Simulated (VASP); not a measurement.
NaAl15HN16 (a cell with a defect): single point with r2SCAN

System: NaAl15HN16 (a cell with a defect).

```
Al Na N H
1.0
     6.25951    0.00000    0.00000
    -3.12976    5.42090    0.00000
     0.00000    0.00000   10.03481
Al Na N H
15 1 16 1
Direct
  0.33049 0.17081 0.23946
  0.33252 0.16869 0.75469
  0.16478 0.33648 0.99345
  0.33199 0.66883 0.25140
  0.15793 0.81795 0.50276
  0.33187 0.66600 0.75249
  0.16417 0.83397 0.00089
  0.83246 0.16929 0.25137
  0.68341 0.34328 0.50273
  0.83507 0.16922 0.75249
  0.66730 0.33714 0.00088
  0.83186 0.66936 0.25082
  0.66182 0.83936 0.49879
  0.83099 0.67032 0.75066
  0.66497 0.83629 0.00158
  0.17795 0.32330 0.50248
  0.35874 0.14262 0.42603
  0.16565 0.33569 0.18613
  0.33387 0.16736 0.94466
  0.16807 0.33292 0.71760
  0.34454 0.69573 0.43346
  0.16291 0.83215 0.18768
  0.33342 0.67571 0.94289
  0.16611 0.83401 0.69184
  0.80549 0.15656 0.43342
  0.66901 0.33821 0.18766
  0.82552 0.16782 0.94291
  0.66732 0.33514 0.69185
  0.83006 0.67116 0.44080
  0.66780 0.83344 0.18849
  0.83045 0.67077 0.93950
  0.66615 0.83476 0.69195
  0.45289 0.04816 0.39968
```

| Property | Result |
| --- | --- |
| Program | VASP 6.6.1 |
| Task | single point |
| Functional | r2SCAN |
| Potentials or basis | VASP PAW PBE potentials, release 64 (Al, Na_pv, N, H) |
| Cutoff | 580 eV |
| k mesh | 1 × 1 × 1, shifted |
| Occupations | fermi-dirac, width 0.01 eV |
| Spin | no spin polarisation |

```json
{"Largest force": "0.498 eV/Å"}
```

Forces in eV/Å, atoms in the order of the input:
```
Al   0.121 -0.076  0.077
Al   0.095 -0.050  0.005
Al  -0.128  0.073  0.006
Al   0.142 -0.063  0.041
Al  -0.017  0.195 -0.046
Al   0.105 -0.124  0.020
Al  -0.099  0.091  0.013
Al   0.127 -0.097  0.043
Al  -0.182 -0.084 -0.041
Al   0.160 -0.036  0.021
Al  -0.130  0.034  0.010
Al   0.084 -0.053  0.001
Al  -0.097  0.051 -0.023
Al   0.138 -0.086  0.008
Al  -0.133  0.075  0.036
Na  -0.045  0.028 -0.001
N    0.427 -0.252 -0.049
N   -0.200  0.112 -0.004
N    0.201 -0.114  0.027
N   -0.231  0.141  0.087
N    0.097 -0.033 -0.068
N   -0.164  0.133 -0.039
N    0.198 -0.125 -0.032
N   -0.165  0.076  0.060
N    0.077 -0.060 -0.065
N   -0.192  0.089 -0.035
N    0.208 -0.109 -0.033
N   -0.158  0.103  0.057
N    0.151 -0.087  0.006
N   -0.164  0.095 -0.044
N    0.179 -0.098 -0.019
N   -0.182  0.119 -0.115
H   -0.223  0.132  0.096
```

Levels at points of the mesh, in eV from the Fermi level:
| k point | band 63 | band 64 | band 65 | band 66 | band 67 | band 68 | band 69 | band 70 | band 71 | band 72 |
| --- | --- | --- | --- | --- | --- | --- | --- | --- | --- | --- |
| (0.25, 0.25, 0.25) | -1.75 | -1.64 | -1.00 | -0.91 | -0.42 | 4.96 | 5.49 | 5.67 | 5.75 | 5.88 |

It took 18 min on 1 thread of Intel(R) Xeon(R) Processor (Emerald Rapids) (shared host), peak memory 0.61 GiB.

Caveat: the k points lie up to 0.58 Å⁻¹ apart; the cell carries a net charge on a neutralising background, which shifts energy and pressure; the cell is charged against a uniform background, so pressure and absolute levels hang on convention; the PAW data sets were made with another functional, which shifts forces and pressure a little.
